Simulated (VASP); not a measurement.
A run of VASP 6.6.1 is set up as follows.

INCAR

```
ALGO = Normal
EDIFF = 1E-6
ENCUT = 520
GGA = PE
ISIF = 2
ISMEAR = 0
LASPH = True
LCHARG = True
LELF = True
LREAL = False
LVHAR = True
LWAVE = False
NBANDS = 16
NELM = 100
PREC = Accurate
SIGMA = 0.01
```

File KPOINTS:

```
k-points
0
Gamma
  10 10 10
```

Contents of POSCAR:

```
ZnS
1.0
    0.0000000000      2.6469815675      2.6469815675
    2.6469815675      0.0000000000      2.6469815675
    2.6469815675      2.6469815675      0.0000000000
Zn S
1 1
Direct
    0.0000000000      0.0000000000      0.0000000000
    0.7500000000      0.7500000000      0.7500000000
```

Potentials or basis: VASP PAW PBE potentials, release 64 (Zn, S).

Launch:

```sh
$ cat potpaw_PBE.64/Zn/POTCAR potpaw_PBE.64/S/POTCAR > POTCAR
$ mpirun -np 1 vasp_std > vasp.out
```

Task: Estimate the pressure.

Result: 7.1 GPa.

Task: Estimate the band gap on the k mesh.

Result: 2.39 eV.

Caveat: the cell stands under pressure.

Run time: the PBE single point behind this (2 atoms in its input) took 23 s on one MPI rank of Intel Xeon Platinum 8259CL (Skylake/Cascade Lake). The host was shared with other jobs.
